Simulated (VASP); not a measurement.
CaGe2N3:

```
Ca Ge N
1.0
     2.97422   -4.37834    0.00000
     2.97422    4.37834    0.00000
    -0.39073    0.00000    3.58889
Ca Ge N
1 2 3
Direct
  0.00000 0.00000 0.00000
  0.36146 0.63854 0.00000
  0.63854 0.36146 0.00000
  0.50000 0.50000 0.50000
  0.00000 0.50000 0.00000
  0.50000 0.00000 0.00000
```

The cell was generated, and may not be a known phase.

| Property | Result |
| --- | --- |
| Program | VASP 6.6.1 |
| Task | relaxation of cell and atoms |
| Functional | PBE |
| Potentials or basis | VASP PAW PBE potentials, release 64 (Ca_sv, Ge_d, N) |
| Cutoff | 600 eV |
| k mesh | 8 × 8 × 10 |
| Occupations | gaussian, width 0.1 eV |
| Spin | no spin polarisation |

At the start: pressure 0.0 GPa; volume 15.58 Å³/atom.

Task: Where does the relaxation end?

Result: Over 33 steps the energy falls by 2.4 meV/atom; space group C2/m (No. 12, to 0.1 Å) before, Cmmm (No. 65, to 0.1 Å).

The path:
```csv
step,energy change (eV),largest force (eV/Å),pressure (GPa),volume (Å³)
1,0.0000,0.2616,0.04,93.47
2,-0.0062,0.1297,0.06,93.52
3,-0.0062,0.1579,0.06,93.52
4,-0.0090,0.0290,-0.61,93.63
5,-0.0091,0.0005,-0.52,93.61
6,-0.0103,0.0226,0.00,92.97
7,-0.0103,0.0243,0.12,92.93
8,-0.0103,0.0234,0.00,92.96
9,-0.0104,0.0149,0.12,92.94
10,-0.0104,0.0325,0.14,92.93
11,-0.0105,0.0334,-0.04,92.96
12,-0.0105,0.0345,0.00,92.97
13,-0.0105,0.0342,-0.06,92.99
14,-0.0106,0.0349,0.01,93.03
15,-0.0106,0.0368,-0.06,93.10
16,-0.0107,0.0235,-0.15,93.12
17,-0.0110,0.0127,-0.27,93.16
18,-0.0113,0.0858,-0.22,93.25
19,-0.0114,0.0822,-0.23,93.25
20,-0.0117,0.0722,-0.15,93.23
21,-0.0122,0.0520,-0.06,93.20
22,-0.0127,0.0133,0.14,93.13
23,-0.0127,0.0053,0.28,93.09
24,-0.0129,0.0068,0.22,93.13
25,-0.0134,0.0110,0.25,93.23
26,-0.0141,0.0178,0.18,93.42
27,-0.0135,0.0215,-0.07,93.69
28,-0.0142,0.0212,0.04,93.51
29,-0.0144,0.0308,-0.06,93.54
30,-0.0144,0.0390,-0.09,93.54
31,-0.0145,0.0181,0.06,93.48
32,-0.0146,0.0136,0.00,93.47
33,-0.0146,0.0058,0.02,93.44
```

Final structure:
```cif
data_structure
_symmetry_space_group_name_H-M 'P 1'
_symmetry_Int_Tables_number 1
_cell_length_a 5.3152
_cell_length_b 5.3152
_cell_length_c 3.5626
_cell_angle_alpha 89.760
_cell_angle_beta 89.760
_cell_angle_gamma 111.805
_cell_volume 93.44
loop_
_atom_site_label
_atom_site_type_symbol
_atom_site_fract_x
_atom_site_fract_y
_atom_site_fract_z
_atom_site_occupancy
Ca1 Ca 0.00000 0.00000 0.00000 1
Ge1 Ge 0.36003 0.63997 0.00000 1
Ge2 Ge 0.63997 0.36003 0.00000 1
N1 N 0.50000 0.50000 0.50000 1
N2 N 0.00000 0.50000 0.00000 1
N3 N 0.50000 0.00000 0.00000 1
```

Caveat: an odd number of electrons without spin polarisation forces a metal; a magnetic or distorted state may lie lower.

Cost: the PBE cell relaxation behind this (6 atoms in its input) took 1.7 h of wall time on 2 MPI ranks of Intel Xeon Platinum 8259CL (Skylake/Cascade Lake). Launch command: `mpirun -np 2 vasp_std > vasp.out`. The host was shared, so the time is rough.
